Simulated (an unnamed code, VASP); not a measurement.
Two plane-wave programs on GeI

```
Ge I
1.0
     1.95467    1.12853    4.45147
    -1.95467    1.12853    4.45147
     0.00000   -2.25706    4.45147
Ge I
1 1
Direct
  0.50000 0.50000 0.50000
  0.00000 0.00000 0.00000
```

Alike in both runs: functional PBE; k mesh 15 × 15 × 15; occupations gaussian, width 0.1 eV; no spin polarisation.

The unnamed code relaxed the structure, and its values are those at the end. VASP's run is a single point on that final structure, the one shown.

|  | VASP | unnamed code |
| --- | --- | --- |
| version | VASP 6.6.1 | unnamed code |
| potentials or method | VASP PAW PBE potentials, release 64 (Ge_d, I) | scalar-relativistic, plane waves, PAW |
| plane-wave cutoff (eV) | 520 | 420 |
| valence electrons in the cell | 21 | 31 |

```tsv
	VASP	unnamed code	unnamed code less VASP
gap on the k mesh at the Fermi level (eV)	none	none	-
pressure (GPa)	0.0	0.0	+0.04
```

A gap of «none» marks a metal or a gap that the smearing closes. VASP's potentials hold 21 valence electrons a cell and the unnamed code's 31, so a difference there can come from the potentials and not from the codes.

Spin-orbit coupling is off throughout.

Time and hardware:

|  | unnamed code | VASP |
| --- | --- | --- |
| wall time | 6.7 min | not given |
| run on | 1 thread | 1 core |
| processor | Arm Neoverse V1 | Intel Xeon Platinum 8259CL (Skylake/Cascade Lake) |
| launch command | `dft run input.yaml --threads 1 --pin off --max-ram 2048MiB --backend cpu --events-out ev --progress --plain --runs-dir out` | `mpirun -np 1 vasp_std > vasp.out` |

Each time is that of a single run on a host shared with other jobs, which can slow it. The unnamed code's time covers its whole relaxation, of 14 steps. The unnamed code was a development build. These times show the scale of the cost.
